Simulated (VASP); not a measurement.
Wanted: the native input for a VASP 6.6.1 run.

```yaml
Task: single point
Functional: PBEsol
Potentials_or_basis: VASP PAW PBE potentials, release 64 (Ag)
Cutoff: 500 eV
k_mesh: 6 × 6 × 6
Occupations: methfessel-paxton, width 0.1 eV
Spin: no spin polarisation
Dipole_correction: no
Further_INCAR_settings: ALGO = Normal; EDIFF = 1e-06; NBANDS = 30
```

The structure of Ag lies in POSCAR:

```
Ag
1.0
    4.0559359558      0.0000000000      0.0000000000
    0.0000000000      4.0559359558      0.0000000000
    0.0000000000      0.0000000000      4.0559359558
Ag
4
Direct
    0.0000000000      0.0000000000      0.0000000000
    0.0000000000      0.5000000000      0.5000000000
    0.5000000000      0.0000000000      0.5000000000
    0.5000000000      0.5000000000      0.0000000000
```

These files were run (other wordings do the same):

INCAR

```
PREC = Accurate ; ENCUT = 500
EDIFF = 1E-6 ; ISMEAR = 1
SIGMA = 0.1 ; LREAL = False
LASPH = True ; NELM = 120
ALGO = Normal ; ISIF = 2
LWAVE = False ; LCHARG = False
GGA = PS ; NBANDS = 30
GGA_COMPAT = False
```

KPOINTS

```
regular mesh
0
Gamma
  6 6 6
```

Potentials or basis: VASP PAW PBE potentials, release 64 (Ag).

Run with:

```console
$ cat potpaw_PBE.64/Ag/POTCAR > POTCAR
$ mpirun -np 1 vasp_std > vasp.out
```

It gave:

The pressure is -0.2 GPa and the band gap on the k mesh is zero (bands 22 and 23 overlap by 2.05 eV).

Caveat: the PAW data sets were made with another functional, which shifts forces and pressure a little.

It took 33 s on 1 thread of Intel(R) Xeon(R) Processor (Emerald Rapids), with other jobs on the host, peak memory 0.17 GiB.
